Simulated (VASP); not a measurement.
# Al2O3 (P1) in VASP: further runs, part 2 of 2

VASP 6.6.1. The steps go on from the part before.

## 3. Single point, PBE (atoms moved at random and the cell strained at random)

Contents of INCAR:

```
SYSTEM = Al2O3
PREC = Accurate ; ENCUT = 600
EDIFF = 1E-6 ; ISMEAR = 0
SIGMA = 0.05 ; LREAL = .False.
LASPH = .True. ; NELM = 120
ALGO = Normal ; ISIF = 2
LWAVE = .False. ; LCHARG = .False.
GGA = PE ; NBANDS = 35
GGA_COMPAT = .False.
```

Contents of KPOINTS:

```
regular mesh
0
Gamma
  6 4 8
  0 0 0
```

Contents of POSCAR:

```
Al2O3
1.0
    4.6286935459     -0.0418123154      0.1106560510
   -0.0861018991      9.2377771940      0.5797592617
    0.0710527922      0.1807778281      2.9923551665
Al O
4 6
Direct
    0.4146733683      0.3335563265      0.5193592268
    0.5768220123      0.6992109705      0.5361676852
    0.9336648712      0.1632872936      0.0215026988
    0.0542667491      0.8076549844     -0.0908458828
    0.7431837402      0.2328178063      0.5091664342
    0.0058312487      0.0109843703      0.0814750313
    0.7633511462      0.7428710639     -0.0563001578
    0.2666534281      0.2539695841     -0.0109839185
    0.2347079239      0.7477554331      0.4429012016
    0.5068455121      0.5078921672      0.5475576811
```

Potentials or basis: VASP PAW PBE potentials, release 64 (Al, O).

On the command line:

```sh
cat potpaw_PBE.64/Al/POTCAR potpaw_PBE.64/O/POTCAR > POTCAR
mpirun -np 1 vasp_std > vasp.out
```

OUTCAR:

```text
SYSTEM = Al2O3
   PREC = Accurate
   ENCUT = 600
   EDIFF = 1E-6
   ISMEAR = 0
   LREAL = .False.
   LASPH = .True.
   NELM = 120
   ISIF = 2
   GGA = PE

 ion  position               nearest neighbor table
   1  0.415  0.334  0.519-   8 1.62  10 1.68   5 1.80   8 1.98   3 2.95   3 3.23   3 3.23   3 3.29

   2  0.577  0.699  0.536-   7 1.62   9 1.68  10 1.79   7 1.93   4 2.75   4 2.87   4 2.92   4 3.23

   3  0.934  0.163  0.022-   6 1.45   8 1.74   5 1.86   5 1.86   1 2.95   1 3.23   1 3.23   1 3.29

   4  0.054  0.808  0.909-   7 1.46   9 1.75   9 1.87   6 2.03   2 2.75   2 2.87   2 2.92   2 3.23

   5  0.743  0.233  0.509-   1 1.80   3 1.86   3 1.86
   6  0.006  0.011  0.081-   3 1.45   4 2.03
   7  0.763  0.743  0.944-   4 1.46   2 1.62   2 1.93
   8  0.267  0.254  0.989-   1 1.62   3 1.74   1 1.98
   9  0.235  0.748  0.443-   2 1.68   4 1.75   4 1.87
  10  0.507  0.508  0.548-   1 1.68   2 1.79

  LATTYP: Found a triclinic cell.
 ALAT       =     2.9986527917
 B/A-ratio  =     3.8782031512
 C/A-ratio  =     1.5440950233
 COS(alpha) =     0.0108503351
 COS(beta)  =     0.0469913112
 COS(gamma) =     0.6131639055

  Lattice vectors:

 A1 = (  -0.0710527922,  -0.1807778281,  -2.9923551665)
 A2 = (  -0.0560036853,  -9.5993328502,  -6.5644695947)
 A3 = (  -4.6286935459,   0.0418123154,  -0.1106560510)

Analysis of symmetry for initial positions (statically):
=====================================================================
 Subroutine PRICEL returns:
 Original cell was already a primitive cell.

 Routine SETGRP: Setting up the symmetry group for a
 triclinic supercell.

[... 156 lines left out ...]
  Fermi-wavevector in a.u.,A,eV,Ry     =   1.182472  2.234548 19.024206  1.398240
  Thomas-Fermi vector in A             =   2.318725
   LORBIT       =      0    0 simple, 1 ext, 2 COOP (PROOUT), +10 PAW based schemes
   GGA     = PE    functional components
   LHFCALC =     F    Hartree Fock is set to
   AEXX    =    0.0000 exact exchange contribution
   IVDW    =     0    specifies the selected vdW correction
   LEPSILON=     F    determine dielectric tensor
   LRPA    =     F    only Hartree local field effects (RPA)
 non-spin polarized calculation
 Gauss-broadening in eV      SIGMA  =   0.05
  energy-cutoff  :      600.00
  volume of cell :      127.38
 maximum number of plane-waves:      4288
 NGX is ok and might be reduce to    40
   NGX = 19   NGY = 37   NGZ = 11

 number of electron      48.0000003 magnetization

 Free energy of the ion-electron system (eV)
  ---------------------------------------------------
  ext. energy  EPLUGINS =         0.00000000
  ---------------------------------------------------
  free energy    TOTEN  =       -67.89354734 eV

  energy without entropy =      -67.89354734  energy(sigma->0) =      -67.89354734

 E-fermi :   3.4277     XC(G=0):  -9.1003

 val. band max:        3.2061537013   @ k =   0.5000   0.5000  -0.0000
 cond. band min:       5.3611122345   @ k =   0.0000   0.0000   0.0000
 fundamental gap:      2.1549585331
 Fermi energy:         3.4276504733

 k-point     1 :       0.0000    0.0000    0.0000
  band No.  band energies     occupation
      1     -19.0348      2.00000
      2     -17.2001      2.00000
      3     -15.5335      2.00000
      4     -13.9372      2.00000
      5     -13.6318      2.00000
      6     -13.2116      2.00000
[... 901 lines left out ...]
     34      13.2751      0.00000
     35      13.9540      0.00000

 [... further k-points ...]

------------------------ aborting loop because EDIFF is reached ----------------------------------------

  FORCE on cell =-STRESS in cart. coord.  units (eV):
  Direction    XX          YY          ZZ          XY          YZ          ZX
  --------------------------------------------------------------------------------------
  -------------------------------------------------------------------------------------
  Total       30.4766174     17.6759712      6.3458532      4.8770810     -4.2756805     -2.0361790
  in kB      383.3399371    222.3312913     79.8191912     61.3447317    -53.7802169    -25.6113958
  external PRESSURE =     228.4968065 kB  Pullay stress =       0.0000000 kB

 VOLUME and BASIS-vectors are now :
 -----------------------------------------------------------------------------
  energy-cutoff  :      600.00
  volume of cell :      127.38
      direct lattice vectors                 reciprocal lattice vectors
     4.628693546 -0.041812315  0.110656051     0.216190986  0.002346102 -0.005275141
    -0.086101899  9.237777194  0.579759262     0.001139301  0.108675511 -0.006592491
     0.071052792  0.180777828  2.992355166    -0.008215389 -0.021142291  0.335657276

 POSITION                                       TOTAL-FORCE (eV/Angst)
 -----------------------------------------------------------------------------------
      1.92758      3.15787      1.79338         2.229741      0.031186     -4.074087
      2.64783      6.53196      2.07361        -1.278758     -6.439270     -3.976628
      4.30912      1.47326      0.26233        -4.898060     12.485728     -0.575748
      0.24624      7.62302      3.19476        11.807015      9.799265      1.650208
      3.45610      2.21169      1.74082         1.310823     -0.742306     -0.235208
      0.03183      0.11596      0.25082         3.038456    -16.853011      0.067531
      3.53641      7.00116      3.33904       -10.556010     -3.635340      3.752182
      1.28266      2.51376      3.13624        -0.897020      0.905350      4.166340
      1.05348      6.97785      1.78481        -1.459702      1.849366     -0.843628
      2.34121      4.76959      1.98903         0.703515      2.599033      0.069037
 -----------------------------------------------------------------------------------
    total drift:                               -0.000444     -0.000268      0.000768

  FREE ENERGIE OF THE ION-ELECTRON SYSTEM (eV)
  ---------------------------------------------------
  free  energy   TOTEN  =       -67.8935473426 eV

  energy  without entropy=      -67.8935473426  energy(sigma->0) =      -67.89354734
```

OSZICAR:

```text
N       E                     dE             d eps       ncg     rms          rms(c)
DAV:   1     0.280893751759E+03    0.28089E+03   -0.25337E+04  7000   0.138E+03
DAV:   2    -0.604536636477E+02   -0.34135E+03   -0.32599E+03  9133   0.293E+02
DAV:   3    -0.820044504838E+02   -0.21551E+02   -0.21424E+02  8776   0.778E+01
DAV:   4    -0.822445234414E+02   -0.24007E+00   -0.23987E+00  8389   0.917E+00
DAV:   5    -0.822480644682E+02   -0.35410E-02   -0.35404E-02  8538   0.112E+00    0.222E+01
DAV:   6    -0.682614776753E+02    0.13987E+02   -0.47700E+01  8052   0.367E+01    0.834E+00
DAV:   7    -0.680292442954E+02    0.23223E+00   -0.12142E+00  8168   0.597E+00    0.416E+00
DAV:   8    -0.679009265647E+02    0.12832E+00   -0.18217E-01  8840   0.355E+00    0.143E+00
DAV:   9    -0.678916887791E+02    0.92378E-02   -0.80940E-02  8896   0.230E+00    0.397E-01
DAV:  10    -0.678933359276E+02   -0.16471E-02   -0.12236E-02  8423   0.717E-01    0.247E-01
DAV:  11    -0.678936622782E+02   -0.32635E-03   -0.42304E-03  8392   0.516E-01    0.703E-02
DAV:  12    -0.678935957612E+02    0.66517E-04   -0.97894E-04  8752   0.221E-01    0.441E-02
DAV:  13    -0.678935525138E+02    0.43247E-04   -0.17290E-04  8600   0.125E-01    0.251E-02
DAV:  14    -0.678935432294E+02    0.92844E-05   -0.10487E-04  9112   0.875E-02    0.148E-02
DAV:  15    -0.678935470609E+02   -0.38315E-05   -0.29341E-05  8256   0.307E-02    0.910E-03
DAV:  16    -0.678935473426E+02   -0.28166E-06   -0.19687E-06  7296   0.892E-03
   1 F= -.67893547E+02 E0= -.67893547E+02  d E =-.539425E-11
```

It took 9.2 min on 1 thread of Intel Xeon 8259CL, shared host; peak memory 0.53 GiB.

What came out:

- Free energy: -67.8935 eV
- Pressure: 22.8 GPa
- Largest force: 17.125 eV/Å
- Band gap on the k mesh: 2.15 eV

Forces in eV/Å, atoms in the order of the input:
```
Al    2.230   0.031  -4.074
Al   -1.279  -6.439  -3.977
Al   -4.898  12.486  -0.576
Al   11.807   9.799   1.650
O     1.311  -0.742  -0.235
O     3.038 -16.853   0.068
O   -10.556  -3.635   3.752
O    -0.897   0.905   4.166
O    -1.460   1.849  -0.844
O     0.704   2.599   0.069
```

Caveat: the cell differs from its parent crystal (atoms moved at random and the cell strained at random); the stress differs along the axes, from 8 to 38 GPa; forces of over 1 eV/Å act on the atoms, so gaps and moduli don't describe the material at rest. A k mesh can miss the band edges.

The gap in the log of VASP goes by the Fermi energy; the results here count the filled bands.